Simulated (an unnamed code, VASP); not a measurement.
## Two plane-wave programs on Gd

The input INCAR:

```
SYSTEM = Gd
PREC = Accurate
ENCUT = 600
EDIFF = 1E-6
ISMEAR = 0
SIGMA = 0.05
LREAL = .False.
LASPH = .True.
NELM = 200
ALGO = Normal
ISIF = 2
LWAVE = .False.
LCHARG = .False.
ISPIN = 2
MAGMOM = 7.94
LORBIT = 11
LMAXMIX = 6
GGA = PE
NBANDS = 19
GGA_COMPAT = .False.
```

KPOINTS

```
regular mesh
0
Gamma
  6 6 6
  0 0 0
```

File POSCAR:

```
Gd
1.0
    0.0000000000      2.5409872050      2.5409872050
    2.5409872050      0.0000000000      2.5409872050
    2.5409872050      2.5409872050      0.0000000000
Gd
1
Direct
    0.0000000000      0.0000000000      0.0000000000
```

Input for the unnamed code:

```yaml
crystal:
  lattice:
    - [0.0, 2.540987205, 2.540987205]
    - [2.540987205, 0.0, 2.540987205]
    - [2.540987205, 2.540987205, 0.0]
  atoms:
    - { symbol: Gd, position: [0.0, 0.0, 0.0], spin: 7.94 }
basis:
  ecutwfc: 600
  ecutrho_ratio: 5
kpoints:
  mp_grid: { grid: [6, 6, 6] }
hamiltonian:
  xc: pbe
scf:
  occupations: { method: gaussian, width: 0.05 }
output:
  forces: true
  stress: true
  eigenvalues: true
  populations: true
magnetization:
  spin_polarized: true
```

Alike in both runs: task single point; functional PBE; k mesh 6 × 6 × 6; occupations gaussian, width 0.05 eV; collinear spin.

|  | VASP | unnamed code |
| --- | --- | --- |
| version | VASP 6.6.1 | unnamed code |
| potentials or method | VASP PAW PBE potentials, release 64 (Gd) | scalar-relativistic, plane waves, PAW |
| plane-wave cutoff (eV) | 600 | 600 |
| valence electrons in the cell | 18 | 18 |

The unnamed code gave:

| Item | Value |
| --- | --- |
| gap on the k mesh at the Fermi level (eV) | none |
| pressure (GPa) | 0.0 |
| net moment per atom (μB) | 7.40 |
| size of the moment on the site where the two differ most (μB) | 7.21 |

Problem. Estimate VASP's values.

Solution. gap on the k mesh at the Fermi level (eV): none; pressure (GPa): 0.1; net moment per atom (μB): 7.40; size of the moment on the site where the two differ most (μB): 6.92.

Site moments also hang on the region over which each program counts them. A gap of «none» marks a metal or a gap that the smearing closes. With one functional, cell and mesh, what is left measures potentials, basis and numerics. The unnamed code's warnings: given moment on shells.

Neither program's run includes spin-orbit coupling.
